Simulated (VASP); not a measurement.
## Er: single point with PBE

Er:

```
Er
1.0
    -1.95121    1.95121    1.95121
     1.95121   -1.95121    1.95121
     1.95121    1.95121   -1.95121
Er
1
Direct
  0.00000 0.00000 0.00000
```

This isn't the form of Er at room conditions, which is hcp.

```yaml
Program: VASP 6.6.1
Task: single point
Functional: PBE
Potentials_or_basis: VASP PAW PBE potentials, release 64 (Er)
Cutoff: 690 eV
k_mesh: 9 × 9 × 9
Occupations: fermi-dirac, width 0.05 eV
Spin: collinear spin, ferromagnetic start
Starting_moments: "[3.0] μB"
```

* Pressure: 4.0 GPa
* Net moment: 2.31 μB per cell
* Site moments: Er +2.39 μB
* Valence electrons inside the program's atomic spheres: Er 19.67

Levels at points of the mesh, in eV from the Fermi level:
Spin up:
```csv
k point,band 8,band 9,band 10,band 11,band 12,band 13,band 14,band 15,band 16,band 17
"(0.00, 0.00, 0.00)",-2.87,-1.96,-1.89,-1.89,-1.89,2.51,2.51,2.51,4.86,4.86
```
Spin down:
| k point | band 8 | band 9 | band 10 | band 11 | band 12 | band 13 |
| --- | --- | --- | --- | --- | --- | --- |
| (0.00, 0.00, 0.00) | -0.60 | -0.60 | 0.01 | 0.01 | 0.01 | 2.68 |

It took 3.3 min on 4 MPI ranks on AMD EPYC 7R43 64-Core Processor (Zen 3) (shared host), peak memory 0.25 GiB a rank.

Caveat: the magnetic or orbital state may not be the lowest; the cell stands under pressure; spin-orbit coupling is left out, which moves the levels of the heavy elements; semilocal functionals describe open f shells poorly, which spoils levels, moments and volumes. The state reached can hang on the start; a lower one may exist.
